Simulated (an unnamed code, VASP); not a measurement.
**Two plane-wave programs on GaSb**

```
Sb Ga
1.0
     0.00000    3.01766    3.01766
     3.01766    0.00000    3.01766
     3.01766    3.01766    0.00000
Sb Ga
1 1
Direct
  0.75000 0.75000 0.75000
  0.00000 0.00000 0.00000
```

Alike in both runs: task single point; functional r2SCAN0; k mesh 4 × 4 × 4; occupations fermi-dirac, width 0.05 eV; no spin polarisation.

|  | VASP | unnamed code |
| --- | --- | --- |
| version | VASP 6.6.1 | unnamed code |
| potentials or method | VASP PAW PBE potentials, release 64 (Sb, Ga_d) | unnamed-code PAW |
| plane-wave cutoff (eV) | 520 | 500 |
| valence electrons in the cell | 18 | 28 |

The unnamed code gave:

| Item | Value |
| --- | --- |
| gap on the k mesh at the Fermi level (eV) | 1.97 |
| least direct gap on the mesh (eV) | 2.09 |
| pressure (GPa) | 2.1 |

**Question.** Estimate VASP's values.

**Answer.** gap on the k mesh at the Fermi level (eV): 2.07; least direct gap on the mesh (eV): 2.17; pressure (GPa): 1.4.

VASP's potentials were made for PBE, not for r2SCAN0. With one functional, cell and mesh, what is left measures potentials, basis and numerics. VASP's potentials hold 18 valence electrons a cell and the unnamed code's 28, so a difference there can come from the potentials and not from the codes.

The k mesh is coarse, so the values compare programs but aren't converged. Neither program's run includes spin-orbit coupling.

Time and hardware:

|  | VASP | unnamed code |
| --- | --- | --- |
| wall time | not given | 15 s |
| run on | 1 core | 2 threads |
| processor | AMD EPYC 9R45 (Zen 5) | Intel Xeon at 2.6 GHz (Ice Lake) |
| launch command | `mpirun -np 1 vasp_std > vasp.out` | `dft run input.yaml --threads 2 --pin off --max-ram 5632MiB --backend cpu --events-out ev --progress --plain --runs-dir out` |

Each run was timed once on a shared host, so it is rough. A run may also have computed things that aren't shown. The unnamed code was a development build. These times show the scale of the cost.
